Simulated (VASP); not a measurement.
# HgSe (F-43m) in VASP: elastic constants with LDA

Aim: the elastic constants of HgSe with LDA.

All numbers are computed with VASP 6.6.1; they aren't measurements. Logs are shortened: lines on timing, memory, paths and dates and some standing lists are left out, and cuts for length are marked.

## (1) The cell of the first run

The structure is cubic, space group F-43m (No. 216). The conventional cell has a = 5.944 Å, b = 5.944 Å, c = 5.944 Å, α = 90.00°, β = 90.00°, γ = 90.00°. Hg (site symmetry -43m) has 4 Se at 2.57 Å within 3.4 Å. Within 3.4 Å of Se (site symmetry -43m) lie 4 Hg at 2.57 Å.

## (2) Elastic constants, LDA

File INCAR:

```
SYSTEM = HgSe
PREC = Accurate
ENCUT = 500
EDIFF = 1E-8
ISMEAR = -1
SIGMA = 0.1
LREAL = .False.
LASPH = .True.
NELM = 120
ALGO = Normal
ISIF = 3
LWAVE = .False.
LCHARG = .False.
GGA = CA
IBRION = 6
NFREE = 2
POTIM = 0.015
NSW = 1
GGA_COMPAT = .False.
```

File KPOINTS:

```
Automatic mesh
0
Gamma
  14 14 14
  0 0 0
```

File POSCAR:

```
HgSe
1.0
    0.0000000000      2.9722389920      2.9722389920
    2.9722389920      0.0000000000      2.9722389920
    2.9722389920      2.9722389920      0.0000000000
Hg Se
1 1
Direct
    0.0000000000      0.0000000000      0.0000000000
    0.7500000000      0.7500000000      0.7500000000
```

Potentials or basis: VASP PAW LDA potentials, release 64 (Hg, Se).

Run with:

```
> cat potpaw_LDA.64/Hg/POTCAR potpaw_LDA.64/Se/POTCAR > POTCAR
> mpirun -np 1 vasp_std > vasp.out
```

OUTCAR:

```text
SYSTEM = HgSe
   PREC = Accurate
   ENCUT = 500
   EDIFF = 1E-8
   ISMEAR = -1
   LREAL = .False.
   LASPH = .True.
   NELM = 120
   ISIF = 3
   GGA = CA
   IBRION = 6
   NFREE = 2
   POTIM = 0.015
   NSW = 1

 ion  position               nearest neighbor table
   1  0.000  0.000  0.000-   2 2.57   2 2.57   2 2.57   2 2.57
   2  0.750  0.750  0.750-   1 2.57   1 2.57   1 2.57   1 2.57

  LATTYP: Found a face centered cubic cell.
 ALAT       =     5.9444779840

  Lattice vectors:

 A1 = (   0.0000000000,   2.9722389920,   2.9722389920)
 A2 = (   2.9722389920,   0.0000000000,   2.9722389920)
 A3 = (   2.9722389920,   2.9722389920,   0.0000000000)

Analysis of symmetry for initial positions (statically):
=====================================================================
 Subroutine PRICEL returns:
 Original cell was already a primitive cell.

 Routine SETGRP: Setting up the symmetry group for a
 face centered cubic supercell.

 Subroutine GETGRP returns: Found 24 space group operations
 (whereof 24 operations were pure point group operations)
 out of a pool of 48 trial point group operations.

The static configuration has the point symmetry T_d .

Analysis of symmetry for dynamics (positions and initial velocities):
=====================================================================
 Subroutine PRICEL returns:
 Original cell was already a primitive cell.

 Routine SETGRP: Setting up the symmetry group for a
 face centered cubic supercell.

 Subroutine GETGRP returns: Found 24 space group operations
 (whereof 24 operations were pure point group operations)
 out of a pool of 48 trial point group operations.

The dynamic configuration has the point symmetry T_d .

 Subroutine INISYM returns: Found 24 space group operations
 (whereof 24 operations are pure point group operations),
 and found     1 'primitive' translations

----------------------------------------------------------------------------------------

                                     Primitive cell

  volume of cell :      52.5147

  direct lattice vectors                    reciprocal lattice vectors
     0.000000000  2.972238992  2.972238992    -0.168223350  0.168223350  0.168223350
     2.972238992  0.000000000  2.972238992     0.168223350 -0.168223350  0.168223350
     2.972238992  2.972238992  0.000000000     0.168223350  0.168223350 -0.168223350

  length of vectors
     4.203380693  4.203380693  4.203380693     0.291371389  0.291371389  0.291371389

  position of ions in fractional coordinates (direct lattice)
     0.000000000  0.000000000  0.000000000
     0.750000000  0.750000000  0.750000000

  ion indices of the primitive-cell ions
   primitive index   ion index
                 1           1
                 2           2

----------------------------------------------------------------------------------------

 KPOINTS: Automatic mesh

Automatic generation of k-mesh.
 Grid dimensions read from file:
 generate k-points for:   14   14   14

 Generating k-lattice:

  Cartesian coordinates                     Fractional coordinates (reciprocal lattice)
    -0.012015954  0.012015954  0.012015954     0.071428571  0.000000000  0.000000000
     0.012015954 -0.012015954  0.012015954     0.000000000  0.071428571  0.000000000
     0.012015954  0.012015954 -0.012015954     0.000000000  0.000000000  0.071428571

  Length of vectors
     0.020812242  0.020812242  0.020812242
[... 109 lines left out ...]
  -------------------------------------------------------------------------------------
  Total        1.5213654      1.5213654      1.5213654     -0.0000000      0.0000000      0.0000000
  in kB       46.4154887     46.4154887     46.4154887     -0.0000000      0.0000000      0.0000000
  external PRESSURE =      46.4154887 kB  Pullay stress =       0.0000000 kB
[... 89 lines left out ...]
  FREE ENERGIE OF THE ION-ELECTRON SYSTEM (eV)
  ---------------------------------------------------
  free  energy   TOTEN  =        -5.4178145361 eV

  energy  without entropy=       -5.4161293839  energy(sigma->0) =       -5.41697196

[... ionic steps 4 to 14 ...]

--------------------------------------- Ionic step       15  -------------------------------------------

 number of electron      18.0000001 magnetization

------------------------ aborting loop because EDIFF is reached ----------------------------------------
[... 67 lines left out ...]
--------------------------------------- Ionic step       17  -------------------------------------------

 number of electron      18.0000000 magnetization

 Free energy of the ion-electron system (eV)
  ---------------------------------------------------
  ext. energy  EPLUGINS =         0.00000000
  ---------------------------------------------------
  free energy    TOTEN  =        -5.44338730 eV

  energy without entropy =       -5.44163402  energy(sigma->0) =       -5.44251066

 E-fermi :   2.5179     XC(G=0):  -9.7528

 val. band max:        2.3342600355   @ k =   0.0000   0.0000   0.0000
 cond. band min:       2.6072562233   @ k =   0.0714   0.0000   0.0000
 fundamental gap:      0.2729961878
 Fermi energy:         2.5178854157

 k-point     1 :       0.0000    0.0000    0.0000
  band No.  band energies     occupation
      1     -11.7008      2.00000
      2      -5.3445      2.00000
      3      -5.3250      2.00000
      4      -5.3051      2.00000
      5      -4.4536      2.00000
      6      -4.4533      2.00000
      7       1.3078      1.99999
      8       2.3328      1.72850
      9       2.3331      1.72782
     10       2.3343      1.72501
     11       7.6170      0.00000
     12       7.6245      0.00000
     13       7.6334      0.00000
[... 354 lines left out ...]
  band No.  band energies     occupation
      1     -11.3760      2.00000
      2      -5.2779      2.00000
      3      -5.1386      2.00000
      4      -5.1031      2.00000
      5      -4.4979      2.00000
      6      -4.4025      2.00000
      7      -1.1073      2.00000
      8       1.1482      2.00000
      9       1.2061      2.00000
     10       4.2259      0.00000
     11       6.4724      0.00000
     12       8.5831      0.00000
     13       8.9628      0.00000

 [... further k-points ...]

------------------------ aborting loop because EDIFF is reached ----------------------------------------

  FORCE on cell =-STRESS in cart. coord.  units (eV):
  Direction    XX          YY          ZZ          XY          YZ          ZX
  --------------------------------------------------------------------------------------
  -------------------------------------------------------------------------------------
  Total        1.5269898      1.5299414      1.5299414      0.0000000     -0.1296485      0.0000000
  in kB       46.5870842     46.6771347     46.6771347      0.0000000     -3.9554583      0.0000000
  external PRESSURE =      46.6471178 kB  Pullay stress =       0.0000000 kB
[... 17 lines left out ...]
  FREE ENERGIE OF THE ION-ELECTRON SYSTEM (eV)
  ---------------------------------------------------
  free  energy   TOTEN  =        -5.4433873033 eV

  energy  without entropy=       -5.4416340240  energy(sigma->0) =       -5.44251066

 INTERNAL STRAIN TENSORS FROM STRAINED CELLS
 ============================================

 INTERNAL STRAIN TENSOR FOR ION    1 for displacements in x,y,z  (eV/Angst):
          X           Y           Z          XY          YZ          ZX
  --------------------------------------------------------------------------------
  x    -0.00000    -0.00000     0.00000    -0.00000    -8.67875     0.00000
  y    -0.00000    -0.00000    -0.00000    -0.00000    -0.00000    -8.67913
  z    -0.00000    -0.00000     0.00000    -8.67870    -0.00000     0.00000

 INTERNAL STRAIN TENSORS FROM DISPLACED ATOMS
 ============================================

 INTERNAL STRAIN TENSOR FOR ION    1 for displacements in x,y,z  (eV/Angst):
          X           Y           Z          XY          YZ          ZX
  --------------------------------------------------------------------------------
  x    -0.00000     0.00000     0.00000     0.00000    -8.66458     0.00000
  y    -0.00000     0.00000    -0.00000     0.00000     0.00000    -8.66458
  z     0.00000     0.00000    -0.00000    -8.66458     0.00000     0.00000

 INTERNAL STRAIN TENSOR FOR ION    2 for displacements in x,y,z  (eV/Angst):
          X           Y           Z          XY          YZ          ZX
  --------------------------------------------------------------------------------
  x     0.00000    -0.00000    -0.00000     0.00000     8.65513     0.00000
  y    -0.00000    -0.00000    -0.00000     0.00000     0.00000     8.65513
  z    -0.00000    -0.00000     0.00000     8.65513     0.00000     0.00000

 Eigenvectors and eigenvalues of the dynamical matrix
 ----------------------------------------------------

   1 f  =    4.682991 THz    29.424100 2PiTHz  156.207764 cm-1    19.367286 meV
             X         Y         Z           dx          dy          dz
      0.000000  0.000000  0.000000    -0.531185    0.000000    0.000000
      4.458358  4.458358  4.458358     0.847256    0.000000    0.000000
[... 21 lines left out ...]
   6 f/i=    0.001543 THz     0.009696 2PiTHz    0.051476 cm-1     0.006382 meV
             X         Y         Z           dx          dy          dz
      0.000000  0.000000  0.000000    -0.847256    0.000000    0.000000
      4.458358  4.458358  4.458358    -0.531185    0.000000    0.000000

--------------------------------------------------------------------------------------------------------

 ELASTIC MODULI CONTR FROM IONIC RELAXATION (kBar)
 Direction    XX          YY          ZZ          XY          YZ          ZX
 --------------------------------------------------------------------------------
 XX          -0.0000      0.0000      0.0000      0.0000     -0.0000     -0.0000
 YY           0.0000     -0.0000     -0.0000      0.0000      0.0000      0.0000
 ZZ           0.0000     -0.0000     -0.0000     -0.0000      0.0000     -0.0000
 XY           0.0000      0.0000     -0.0000   -450.1804     -0.0000      0.0000
 YZ          -0.0000      0.0000      0.0000     -0.0000   -450.1804     -0.0000
 ZX          -0.0000      0.0000     -0.0000      0.0000     -0.0000   -450.1804
 --------------------------------------------------------------------------------

 TOTAL ELASTIC MODULI (kBar)
 Direction    XX          YY          ZZ          XY          YZ          ZX
 --------------------------------------------------------------------------------
 XX         819.3649    718.3609    718.3609      0.0000     -0.0000     -0.0000
 YY         718.3609    819.3649    718.3609      0.0000      0.0000      0.0000
 ZZ         718.3609    718.3609    819.3649     -0.0000      0.0000     -0.0000
 XY           0.0000      0.0000     -0.0000    181.3573     -0.0000      0.0000
 YZ          -0.0000      0.0000      0.0000     -0.0000    181.3573     -0.0000
 ZX          -0.0000      0.0000     -0.0000      0.0000     -0.0000    181.3573
 --------------------------------------------------------------------------------
```

Run time: 50 min. Hardware: 1 thread of Intel Xeon Platinum 8375C at 2.90GHz (Ice Lake), shared host; peak memory 0.88 GiB.

What came out:

* Elastic constants C11, C12, C44: 87, 76, 18 GPa
* Voigt bulk modulus: 80 GPa
* Highest phonon frequency at Γ, LO-TO splitting left out: 156 cm⁻¹

Phonon frequencies in cm⁻¹ (negative: imaginary):
| q point | frequencies |
| --- | --- |
| (0.000, 0.000, 0.000) | 0 0 0 156 156 156 |

Elastic tensor in Voigt notation (GPa, in the Cartesian axes of the cell as first typed):
```
87 76 76  0  0  0
76 87 76  0  0  0
76 76 87  0  0  0
 0  0  0 18  0  0
 0  0  0  0 18  0
 0  0  0  0  0 18
```

Clamped-ion elastic tensor (GPa):
```
87 76 76  0  0  0
76 87 76  0  0  0
76 76 87  0  0  0
 0  0  0 63  0  0
 0  0  0  0 63  0
 0  0  0  0  0 63
```

Pressure term: the cell is under a pressure of 4.6 GPa, the mean of the first three numbers on the first "in kB" line of OUTCAR. By convention, VASP's IBRION = 6 tables give the curvature of the energy in logarithmic strain, while the moduli and stability follow from the slopes of stress against strain. In a stressed cell the two differ by the pressure in the nine constants of the upper-left block (C11, C12, …, C33). So 4.6 GPa was added to those nine, and the others, such as C44, are unchanged. That makes C11 87 GPa in place of 82, and the Voigt bulk modulus 80 GPa in place of 75. The table in the OUTCAR excerpt is as VASP printed it.

Caveat: the cell is under stress, which shifts elastic constants; spin-orbit coupling is left out, which moves the levels of the heavy elements.
